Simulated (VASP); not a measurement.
# PbO2 in VASP: settings compared

Aim: see how the results for PbO2 move with the level of theory and the settings. Levels: HSE06, LDA, PBE. Tasks: single point.

Program: VASP 6.6.1. These are calculated values, not measurements. Logs are shortened: lines on timing, memory, paths and dates and some standing lists are left out, and cuts for length are marked.

## Step 1: The cell of the first run

The cell holds a slab with vacuum, 3 atoms: a = 3.350 Å, b = 3.350 Å, c = 28.789 Å, α = 90.00°, β = 90.00°, γ = 120.00°.

## Step 2: Single point, HSE06

POSCAR reads:

```
PbO2
1.0
    3.3502972177      0.0000000000      0.0000000000
   -1.6751486088      2.9014425007      0.0000000000
    0.0000000000      0.0000000000     28.7887581544
Pb O
1 2
Direct
    0.0000000000      0.0000000000      0.3126220295
    0.3333333333      0.6666666667      0.3480152964
    0.6666666667      0.3333333333      0.2772287626
```

INCAR.step1 reads:

```
PREC = Accurate
ENCUT = 520
EDIFF = 1E-5
ISMEAR = -1
SIGMA = 0.02
LREAL = F
LASPH = T
NELM = 60
ALGO = Normal
ISIF = 2
LWAVE = T
LCHARG = F
LDIPOL = T
IDIPOL = 3
DIPOL = 0.5 0.5 0.313
GGA = PE
NBANDS = 20
```

INCAR.step2 reads:

```
PREC = Accurate
ENCUT = 520
EDIFF = 1E-6
ISMEAR = -1
SIGMA = 0.02
LREAL = F
LASPH = T
NELM = 60
ALGO = Normal
ISIF = 2
LWAVE = F
LCHARG = F
LDIPOL = T
IDIPOL = 3
DIPOL = 0.5 0.5 0.313
GGA = PE
LHFCALC = T
HFSCREEN = 0.2079
PRECFOCK = Normal
ISTART = 1
NBANDS = 20
```

KPOINTS reads:

```
regular mesh
0
Gamma
  6 6 1
```

Potentials or basis: VASP PAW PBE potentials, release 64 (Pb_d, O).

Run with:

```console
cat potpaw_PBE.64/Pb_d/POTCAR potpaw_PBE.64/O/POTCAR > POTCAR
cp INCAR.step1 INCAR
mpirun -np 1 vasp_std > vasp.out
cp INCAR.step2 INCAR
mpirun -np 1 vasp_std > vasp.out
```

OUTCAR:

```text
PREC = Accurate
   ENCUT = 520
   EDIFF = 1E-6
   ISMEAR = -1
   LREAL = F
   LASPH = T
   NELM = 60
   ISIF = 2
   GGA = PE
   LHFCALC = T
   HFSCREEN = 0.2079
   PRECFOCK = Normal
   ISTART = 1

 ion  position               nearest neighbor table
   1  0.000  0.000  0.313-   2 2.19   3 2.19   2 2.19   3 2.19   3 2.19   2 2.19
   2  0.333  0.667  0.348-   1 2.19   1 2.19   1 2.19
   3  0.667  0.333  0.277-   1 2.19   1 2.19   1 2.19

  LATTYP: Found a hexagonal cell.
 ALAT       =     3.3502972177
 C/A-ratio  =     8.5928967741

  Lattice vectors:

 A1 = (   3.3502972177,   0.0000000000,   0.0000000000)
 A2 = (  -1.6751486088,   2.9014425007,   0.0000000000)
 A3 = (   0.0000000000,   0.0000000000,  28.7887581544)

Analysis of symmetry for initial positions (statically):
=====================================================================
 Subroutine PRICEL returns:
 Original cell was already a primitive cell.

 Routine SETGRP: Setting up the symmetry group for a
 hexagonal supercell.

 Subroutine GETGRP returns: Found 12 space group operations
 (whereof  6 operations were pure point group operations)
 out of a pool of 24 trial point group operations.

The static configuration has the point symmetry C_3v.
 The point group associated with its full space group is D_3d.

Analysis of symmetry for dynamics (positions and initial velocities):
=====================================================================
 Subroutine PRICEL returns:
 Original cell was already a primitive cell.

 Routine SETGRP: Setting up the symmetry group for a
 hexagonal supercell.

 Subroutine GETGRP returns: Found 12 space group operations
 (whereof  6 operations were pure point group operations)
 out of a pool of 24 trial point group operations.

The dynamic configuration has the point symmetry C_3v.
 The point group associated with its full space group is D_3d.

 Subroutine INISYM returns: Found 12 space group operations
 (whereof  6 operations are pure point group operations),
 and found     1 'primitive' translations

----------------------------------------------------------------------------------------

                                     Primitive cell

  volume of cell :     279.8467

  direct lattice vectors                    reciprocal lattice vectors
     3.350297218  0.000000000  0.000000000     0.298480981  0.172328075  0.000000000
    -1.675148609  2.901442501  0.000000000     0.000000000  0.344656149  0.000000000
     0.000000000  0.000000000 28.788758154     0.000000000  0.000000000  0.034735781

  length of vectors
     3.350297218  3.350297218 28.788758154     0.344656149  0.344656149  0.034735781

  position of ions in fractional coordinates (direct lattice)
     0.000000000  0.000000000  0.312622029
     0.333333333  0.666666667  0.348015296
     0.666666667  0.333333333  0.277228763

  ion indices of the primitive-cell ions
   primitive index   ion index
                 1           1
                 2           2
                 3           3

----------------------------------------------------------------------------------------

 KPOINTS: regular mesh

Automatic generation of k-mesh.
 Grid dimensions read from file:
 generate k-points for:    6    6    1

 Generating k-lattice:

  Cartesian coordinates                     Fractional coordinates (reciprocal lattice)
     0.049746830  0.028721346  0.000000000     0.166666667  0.000000000  0.000000000
     0.000000000  0.057442692  0.000000000     0.000000000  0.166666667  0.000000000
     0.000000000  0.000000000  0.034735781     0.000000000  0.000000000  1.000000000

  Length of vectors
     0.057442692  0.057442692  0.034735781

  Shift w.r.t. Gamma in fractional coordinates (k-lattice)
     0.000000000  0.000000000  0.000000000

 Subroutine IBZKPT returns following result:
 ===========================================

 Found      7 irreducible k-points:

 Following reciprocal coordinates:
            Coordinates               Weight
  0.000000  0.000000  0.000000      1.000000
  0.166667 -0.000000  0.000000      6.000000
  0.333333 -0.000000  0.000000      6.000000
  0.500000 -0.000000  0.000000      3.000000
  0.166667  0.166667  0.000000      6.000000
  0.333333  0.166667  0.000000     12.000000
  0.333333  0.333333  0.000000      2.000000
   k-points           NKPTS =      7   k-points in BZ     NKDIM =     36   number of bands    NBANDS=     20
   number of dos      NEDOS =    301   number of ions     NIONS =      3
   total plane-waves  NPLWV = 169344
   dimension x,y,z NGX =    28 NGY =   28 NGZ =  216
   dimension x,y,z NGXF=    56 NGYF=   56 NGZF=  432
   ions per type =               1   2
   NGX,Y,Z   is equivalent  to a cutoff of  13.89, 13.89, 12.47 a.u.
   NGXF,Y,Z  is equivalent  to a cutoff of  27.79, 27.79, 24.95 a.u.
 SYSTEM =  unknown system
   PREC   = accura    normal or accurate (medium, high low for compatibility)
   ISTART =      1    job   : 0-new  1-cont  2-samecut
   ICHARG =      0    charge: 1-file 2-atom 10-const
   ISPIN  =      1    spin polarized calculation?
   LNONCOLLINEAR =      F non collinear calculations
   LSORBIT =      F    spin-orbit coupling
   LASPH  =      T    aspherical Exc in radial PAW
   ENCUT  =  520.0 eV  38.22 Ry    6.18 a.u.   6.23  6.23 53.53*2*pi/ulx,y,z
   NELM   =     60;   NELMIN=  2; NELMDL=  0     # of ELM steps
   EDIFF  = 0.1E-05   stopping-criterion for ELM
   LREAL  =      F    real-space projection
   EDIFFG = 0.1E-04   stopping-criterion for IOM
   NSW    =      0    number of steps for IOM
   IBRION =     -1    ionic relax: 0-MD 1-quasi-New 2-CG
   NFREE  =      0    steps in history (QN), initial steepest desc. (CG)
   ISIF   =      2    stress and relaxation
   ISYM   =      3    0-nonsym 1-usesym 2-fastsym
   POTIM  = 0.5000    time-step for ionic-motion
   TEBEG  =    0.0;   TEEND  =   0.0 temperature during run
   PSTRESS=    0.0 pullay stress
   NELECT =      26.0000    total number of electrons
   NUPDOWN=      -1.0000    fix difference up-down
   EMIN   =  10.00;   EMAX   =-10.00  energy-range for DOS
   EFERMI =   0.00;   METHOD = LEGACY
   ISMEAR =    -1;   SIGMA  =   0.02  broadening in eV -4-tet -1-fermi 0-gaus
   EFERMI_NEDOS =   21; number of points for ismear=-14 and -15
   IALGO  =     38    algorithm
   IMIX   =      1    mixing-type and parameters
     AMIX     =   0.40;   BMIX     =  1.00
     AMIX_MAG =   1.60;   BMIX_MAG =  1.00
  volume/ion in A,a.u.               =      93.28       629.50
  Fermi-wavevector in a.u.,A,eV,Ry     =   0.741468  1.401172  7.480144  0.549775
  Thomas-Fermi vector in A             =   1.836116
   LORBIT       =      0    0 simple, 1 ext, 2 COOP (PROOUT), +10 PAW based schemes
   GGA     = PE    functional components
   LHFCALC =     T    Hartree Fock is set to
   PRECFOCK=normal    Normal, Fast or Accurate (Low or Medium for compatibility)
   ENCUT4O =  -1.0   cutoff for four orbital integrals eV
   NKREDX  =     1    reduce k-point grid by
   NKREDY  =     1    reduce k-point grid by
   NKREDZ  =     1    reduce k-point grid by
   AEXX    =    0.2500 exact exchange contribution
   HFSCREEN=    0.2079 screening length (either q_TF or 0.3 A-1)
   HFSCREENC=   0.2079 screening length for correlation (either q_TF or 0.3 A-1)
   ENCUTFOCK=  -1.0 apply spherical cutoff to Coloumb kernel
   IVDW    =     0    specifies the selected vdW correction
   LEPSILON=     F    determine dielectric tensor
   LRPA    =     F    only Hartree local field effects (RPA)
 non-spin polarized calculation
  energy-cutoff  :      520.00
  volume of cell :      279.85
 maximum number of plane-waves:      7571
 NGX is ok and might be reduce to    28
  NGX = 20; NGY = 20; NGZ =168

 number of electron      26.0000010 magnetization

 dipolmoment           0.000000      0.000000     -0.000000 electrons x Angstroem

 Free energy of the ion-electron system (eV)
  ---------------------------------------------------
  ext. energy  EPLUGINS =         0.00000000
  ---------------------------------------------------
  free energy    TOTEN  =       -20.00923826 eV

  energy without entropy =      -20.00923826  energy(sigma->0) =      -20.00923826

 E-fermi :  -6.7847     XC(G=0):  -1.5896

 val. band max:       -7.3298541675   @ k =   0.5000  -0.0000   0.0000
 cond. band min:      -4.7478915479   @ k =   0.0000   0.0000   0.0000
 fundamental gap:      2.5819626196
 Fermi energy:        -6.7847364157

 k-point     1 :       0.0000    0.0000    0.0000
  band No.  band energies     occupation
      1     -27.0592      2.00000
      2     -24.9364      2.00000
      3     -23.6836      2.00000
      4     -23.6836      2.00000
      5     -23.2559      2.00000
      6     -23.2131      2.00000
[... 12 lines left out ...]
     19       2.3513      0.00000
     20       2.7718      0.00000

 k-point     2 :       0.1667   -0.0000    0.0000
  band No.  band energies     occupation
      1     -26.7782      2.00000
      2     -25.6090      2.00000
      3     -23.5909      2.00000
      4     -23.3413      2.00000
      5     -23.2304      2.00000
      6     -23.2124      2.00000
[... 12 lines left out ...]
     19       2.8610      0.00000
     20       3.1404      0.00000

 k-point     3 :       0.3333   -0.0000    0.0000
  band No.  band energies     occupation
      1     -26.5710      2.00000
      2     -25.8253      2.00000
      3     -23.4818      2.00000
      4     -23.4386      2.00000
      5     -23.1726      2.00000
      6     -23.1212      2.00000
[... 12 lines left out ...]
     19       4.1006      0.00000
     20       4.3940      0.00000

 k-point     4 :       0.5000   -0.0000    0.0000
  band No.  band energies     occupation
      1     -26.7677      2.00000
      2     -25.4515      2.00000
      3     -23.5179      2.00000
      4     -23.4729      2.00000
      5     -23.1486      2.00000
      6     -23.0223      2.00000
[... 12 lines left out ...]
     19       6.1135      0.00000
     20       6.2279      0.00000

 k-point     5 :       0.1667    0.1667    0.0000
  band No.  band energies     occupation
      1     -26.3603      2.00000
      2     -26.1402      2.00000
      3     -23.4155      2.00000
      4     -23.3642      2.00000
      5     -23.1983      2.00000
      6     -23.1411      2.00000
[... 12 lines left out ...]
     19       3.6735      0.00000
     20       3.8763      0.00000

 k-point     6 :       0.3333    0.1667    0.0000
  band No.  band energies     occupation
      1     -26.5607      2.00000
      2     -25.8838      2.00000
      3     -23.4310      2.00000
      4     -23.2755      2.00000
      5     -23.1412      2.00000
      6     -22.8530      2.00000
[... 12 lines left out ...]
     19       5.3965      0.00000
     20       5.7496      0.00000

 k-point     7 :       0.3333    0.3333    0.0000
  band No.  band energies     occupation
      1     -26.2771      2.00000
      2     -26.2771      2.00000
      3     -23.2969      2.00000
      4     -23.2969      2.00000
      5     -23.1916      2.00000
      6     -21.9459      2.00000
[... 12 lines left out ...]
     19       6.3721      0.00000
     20       6.3723      0.00000

------------------------ aborting loop because EDIFF is reached ----------------------------------------

 vacuum level on the upper side and lower side of the slab       (xc-potential included)        -0.006        -0.006

  FORCE on cell =-STRESS in cart. coord.  units (eV):
  Direction    XX          YY          ZZ          XY          YZ          ZX
  --------------------------------------------------------------------------------------
  -------------------------------------------------------------------------------------
  Total        0.1544976      0.1544976      0.0111247      0.0000000      0.0000000      0.0000000
  in kB        0.8845292      0.8845292      0.0636913      0.0000000      0.0000000      0.0000000
  external PRESSURE =       0.6109166 kB  Pullay stress =       0.0000000 kB

 VOLUME and BASIS-vectors are now :
 -----------------------------------------------------------------------------
  energy-cutoff  :      520.00
  volume of cell :      279.85
      direct lattice vectors                 reciprocal lattice vectors
     3.350297218  0.000000000  0.000000000     0.298480981  0.172328075  0.000000000
    -1.675148609  2.901442501  0.000000000     0.000000000  0.344656149  0.000000000
     0.000000000  0.000000000 28.788758154     0.000000000  0.000000000  0.034735781

 POSITION                                       TOTAL-FORCE (eV/Angst)
 -----------------------------------------------------------------------------------
      0.00000      0.00000      9.00000        -0.000000     -0.000000      0.000000
     -0.00000      1.93430     10.01893        -0.000000      0.000000      0.041812
      1.67515      0.96715      7.98107         0.000000     -0.000000     -0.041812
 -----------------------------------------------------------------------------------
    total drift:                                0.000001     -0.000006     -0.000065

  FREE ENERGIE OF THE ION-ELECTRON SYSTEM (eV)
  ---------------------------------------------------
  free  energy   TOTEN  =       -20.0092382587 eV

  energy  without entropy=      -20.0092382587  energy(sigma->0) =      -20.00923826

 vacuum level on the upper side and lower side of the slab         1.805         1.805
```

Run time: 49 min. Hardware: 1 thread of Intel Xeon 8259CL, shared host; peak memory 0.57 GiB.

Results:

* Free energy: -20.0092 eV
* Largest force: 0.042 eV/Å
* Band gap on the k mesh: 2.58 eV (least direct gap 2.82 eV)

Forces on the atoms (eV/Å):
```
Pb   0.000  0.000  0.000
O    0.000  0.000  0.042
O    0.000  0.000 -0.042
```

Levels at points of the mesh, in eV from the valence-band top:
| k point | band 10 | band 11 | band 12 | band 13 | band 14 | band 15 | band 16 | band 17 |
| --- | --- | --- | --- | --- | --- | --- | --- | --- |
| (0.00, 0.00, 0.00) | -1.26 | -0.80 | -0.24 | -0.24 | 2.58 | 6.89 | 9.00 | 9.11 |
| (0.50, 0.00, 0.00) | -2.92 | -1.32 | -0.16 | 0.00 | 5.29 | 8.64 | 11.44 | 12.45 |

Caveat: the PAW data sets were made with another functional, which shifts forces and pressure a little; spin-orbit coupling is left out, which moves the levels of the heavy elements.

(Continued in part 2 of 2.)
